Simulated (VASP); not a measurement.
# CeMn2Re2: single point with r2SCAN

The system is CeMn2Re2.

```
Re Mn Ce
1.0
     0.00000    3.95621    0.00000
     3.95621    0.00000    0.00000
     1.97811    1.97811   -5.33578
Re Mn Ce
2 2 1
Cartesian
  1.9781 1.9781 -1.2379
  3.9562 3.9562 -4.0979
  1.9781 3.9562 -2.6679
  3.9562 1.9781 -2.6679
  0.0000 0.0000 0.0000
```

```yaml
Program: VASP 6.6.1
Task: single point
Functional: r2SCAN
Potentials_or_basis: VASP PAW PBE potentials, release 64 (Re, Mn_pv, Ce)
Cutoff: 520 eV
k_mesh: 6 × 6 × 6
Occupations: fermi-dirac, width 0.1 eV
Spin: no spin polarisation
```

```json
{"Pressure": "1.4 GPa", "Largest force": "2.865 eV/Å", "Band gap on the k mesh": "zero (band 26 reaches 8.35 eV, above the bottom of band 27 at 8.13 eV)"}
```

Forces on the atoms (eV/Å):
```
Re   0.000  0.000 -2.865
Re   0.000  0.000  2.865
Mn   0.000  0.000  0.000
Mn   0.000  0.000  0.000
Ce   0.000  0.000  0.000
```

Stress tensor (GPa, compression positive):
```
 3.17  0.00  0.00
 0.00  3.17  0.00
 0.00  0.00 -2.23
```

Levels at points of the mesh, in eV from the Fermi level:
| k point | band 22 | band 23 | band 24 | band 25 | band 26 | band 27 | band 28 | band 29 | band 30 | band 31 |
| --- | --- | --- | --- | --- | --- | --- | --- | --- | --- | --- |
| (0.00, 0.00, 0.00) | -1.55 | -0.97 | -0.39 | -0.39 | -0.09 | 0.10 | 0.16 | 0.16 | 0.73 | 0.73 |
| (0.50, 0.00, 0.00) | -2.14 | -1.37 | -0.78 | -0.61 | -0.10 | 0.29 | 0.45 | 0.49 | 0.58 | 0.66 |
| (0.50, 0.50, 0.00) | -1.64 | -1.08 | -0.35 | -0.15 | -0.04 | 0.16 | 0.33 | 0.53 | 0.65 | 0.70 |
| (0.00, 0.00, 0.50) | -2.06 | -0.92 | -0.16 | -0.16 | 0.23 | 0.29 | 0.65 | 0.65 | 0.67 | 1.10 |

Run time: 29 min on 1 thread of AMD EPYC 7R13 (shared host), peak memory 0.26 GiB.

Caveat: the PAW data sets were made with another functional, which shifts forces and pressure a little; spin-orbit coupling is left out, which moves the levels of the heavy elements; without U or exact exchange the f levels are misplaced, which can close gaps and shift moments and volumes. Spin polarisation is off, so any magnetic state and its effect on volume and gap are missing.
